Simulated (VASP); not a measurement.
**BaTiO3: relaxation of cell and atoms with LDA**

The system is BaTiO3.

```xyz
5
Lattice="2.8632 1.6531 2.3565 -2.8632 1.6531 2.3565 0.0000 -3.3061 2.3565" Properties=species:S:1:pos:R:3 pbc="T T T"
Ba    0.0000    0.0000   -0.0382
Ti    0.0000    0.0000    3.3959
O     0.0000    1.6179    2.4608
O    -1.4011   -0.8089    2.4608
O     1.4011   -0.8089    2.4608
```

| Quantity | Value |
| --- | --- |
| Program | VASP 6.6.1 |
| Task | relaxation of cell and atoms |
| Functional | LDA |
| Potentials or basis | VASP PAW LDA potentials, release 64 (Ba_sv, Ti_sv, O) |
| Cutoff | 600 eV |
| k mesh | 9 × 9 × 9 |
| Occupations | gaussian, width 0.02 eV |
| Spin | no spin polarisation |
| Dipole correction | no |
| Further INCAR settings | ALGO = Normal; EDIFF = 1e-07; IBRION = 2; EDIFFG = -0.005; NSW = 70; ISIF = 3 |

The relaxed volume is 12.42 Å³/atom and the relaxed cell is a = 3.960 Å, b = 3.960 Å, c = 3.960 Å, α = 89.93°, β = 89.93°, γ = 89.93°. The space group after relaxing (to 0.1 Å) is R3m (No. 160), the energy gained by relaxing is 27.4 meV/atom and the ionic steps are 17. The pressure after relaxing is 0.0 GPa. The band gap on the k mesh is 2.09 eV (least direct gap 2.30 eV).

The path:
| step | energy change (eV) | largest force (eV/Å) | pressure (GPa) | volume (Å³) |
| --- | --- | --- | --- | --- |
| 1 | 0.0000 | 0.1056 | -8.63 | 66.92 |
| 2 | 0.0262 | 1.5209 | 11.40 | 60.18 |
| 3 | -0.0945 | 0.6319 | -0.30 | 63.62 |
| 4 | -0.1235 | 0.2991 | 0.09 | 62.77 |
| 5 | -0.1296 | 0.1979 | 0.83 | 62.07 |
| 6 | -0.1334 | 0.1226 | -0.97 | 62.55 |
| 7 | -0.1335 | 0.1274 | -0.85 | 62.52 |
| 8 | -0.1365 | 0.0510 | -0.20 | 62.27 |
| 9 | -0.1367 | 0.0399 | 0.01 | 62.19 |
| 10 | -0.1370 | 0.0237 | 0.00 | 62.16 |
| 11 | -0.1371 | 0.0192 | -0.01 | 62.14 |
| 12 | -0.1371 | 0.0121 | -0.04 | 62.13 |
| 13 | -0.1372 | 0.0070 | -0.06 | 62.12 |
| 14 | -0.1372 | 0.0072 | -0.05 | 62.12 |
| 15 | -0.1372 | 0.0064 | 0.08 | 62.07 |
| 16 | -0.1372 | 0.0068 | 0.02 | 62.09 |
| 17 | -0.1372 | 0.0015 | 0.00 | 62.10 |

Final structure:
```
CELL_PARAMETERS angstrom
2.79851 1.61572 2.28896
-2.79851 1.61572 2.28896
0.00000 -3.23145 2.28896
ATOMIC_POSITIONS crystal
Ba 0.99961 0.99961 0.99961
Ti 0.49056 0.49056 0.49056
O 0.50815 0.50815 0.01275
O 0.01275 0.50815 0.50815
O 0.50815 0.01275 0.50815
```

Levels at points of the mesh, in eV from the valence-band top:
```tsv
k point	band 17	band 18	band 19	band 20	band 21	band 22	band 23	band 24
(0.00, 0.00, 0.00)	-1.11	-0.31	-0.21	-0.21	2.09	2.09	2.20	4.49
```

Wall time 32 min on 1 thread of Oxide Virtual Turin-like Processor (shared host), peak memory 0.27 GiB.

Caveat: spin-orbit coupling is left out, which moves the levels of the heavy elements. LDA usually gives volumes a few per cent too small.
